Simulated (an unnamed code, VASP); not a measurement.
**Al4SbP3: VASP beside the unnamed code**

File INCAR:

```
SYSTEM = Al4SbP3
PREC     = Accurate       ! precision mode
ENCUT    = 520            ! plane-wave cutoff, eV
EDIFF    = 1E-6           ! SCF threshold, eV
ISMEAR   = -1             ! smearing method
SIGMA    = 0.02           ! smearing width, eV
LREAL    = .False.        ! projectors in reciprocal space
LASPH    = .True.         ! aspherical terms in the spheres
NELM     = 150            ! most SCF steps
ALGO     = Normal         ! electronic algorithm
ISIF     = 2              ! what is computed and relaxed
LWAVE    = .False.        ! write WAVECAR
LCHARG   = .False.        ! write CHGCAR
MAGMOM   = 0 0 0 0 0 0 0 0 0 0 0 0 0 0 0 0 0 0 0 0 0 0 0 0 ! initial moments
LORBIT   = 11             ! projections on sites
LSORBIT  = .True.         ! spin-orbit coupling
GGA_COMPAT= .False.      
LORBMOM  = .True.       
GGA      = PE             ! functional
NBANDS   = 50             ! bands
```

KPOINTS

```
regular mesh
0
Gamma
  6 6 2
  0 0 0
```

POSCAR

```
Al4SbP3
1.0
    3.9969990129      0.0000000000      0.0000000000
    0.0000000000      3.9969990129      0.0000000000
    0.0000000000      0.0000000000     11.2827857269
P Al Sb
3 4 1
Direct
    0.0000000000      0.0000000000      0.2350240479
    0.5000000000      0.5000000000      0.0000000000
    0.0000000000      0.0000000000      0.7649759521
    0.0000000000      0.5000000000      0.1173674909
    0.5000000000      0.0000000000      0.8826325091
    0.0000000000      0.5000000000      0.6470439388
    0.5000000000      0.0000000000      0.3529560612
    0.5000000000      0.5000000000      0.5000000000
```

Input for the unnamed code:

```yaml
crystal:
  lattice:
    - [3.9969990129, 0.0, 0.0]
    - [0.0, 3.9969990129, 0.0]
    - [0.0, 0.0, 11.2827857269]
  atoms:
    - { symbol: P, position: [0.0, 0.0, 0.2350240479] }
    - { symbol: Al, position: [0.0, 0.5, 0.1173674909] }
    - { symbol: P, position: [0.5, 0.5, 0.0] }
    - { symbol: Al, position: [0.5, 0.0, 0.8826325091] }
    - { symbol: P, position: [0.0, 0.0, 0.7649759521] }
    - { symbol: Al, position: [0.0, 0.5, 0.6470439388] }
    - { symbol: Sb, position: [0.5, 0.5, 0.5] }
    - { symbol: Al, position: [0.5, 0.0, 0.3529560612] }
kpoints:
  mp_grid: { grid: [6, 6, 2] }
  band_path:
    path:
      - [0.0, 0.0, 0.0]
      - [0.0, 0.5, 0.0]
      - [0.5, 0.5, 0.0]
      - [0.0, 0.0, 0.5]
      - [0.0, 0.5, 0.5]
      - [0.5, 0.5, 0.5]
    npoints: 1
hamiltonian:
  xc: pbe
scf:
  occupations: { method: fermi_dirac, width: 0.02 }
  n_extra_bands: 12
magnetization:
  noncollinear: true
  spin_orbit: true
output:
  forces: true
  stress: true
  eigenvalues: true
```

Alike in both runs: task single point; functional PBE; k mesh 6 × 6 × 2; occupations fermi-dirac, width 0.02 eV; non-collinear spin, spin-orbit coupling.

|  | VASP | unnamed code |
| --- | --- | --- |
| version | VASP 6.6.1 | unnamed code |
| potentials or method | VASP PAW PBE potentials, release 64 (P, Al, Sb) | plane waves, PAW |
| plane-wave cutoff (eV) | 520 | 420 |
| valence electrons in the cell | 32 | 42 |

|  | VASP | unnamed code | unnamed code less VASP |
| --- | --- | --- | --- |
| pressure (GPa) | 1.3 | 1.3 | -0.05 |
| rms of the force components (eV/Å) | 0.031 | 0.017 | -0.0145 |

The functional is the same, so the differences come from potentials, cutoffs and numerics. VASP's potentials hold 32 valence electrons a cell and the unnamed code's 42, so a difference there can come from the potentials and not from the codes.

Cost of the runs:

|  | VASP | unnamed code |
| --- | --- | --- |
| wall time | not given | 27 s |
| run on | 1 core | 4 threads |
| processor | AMD EPYC 9R45 (Zen 5) | Arm Neoverse V1 |
| launch command | `mpirun -np 1 vasp_ncl > vasp.out` | `dft run input.yaml --threads 4 --pin off --max-ram 6451MiB --backend cpu --events-out ev --progress --plain --runs-dir out` |

Each run was timed once on a host shared with other jobs, which can slow it. A run may also have computed things that aren't shown. The unnamed code was a development build. These times show the scale of the cost.
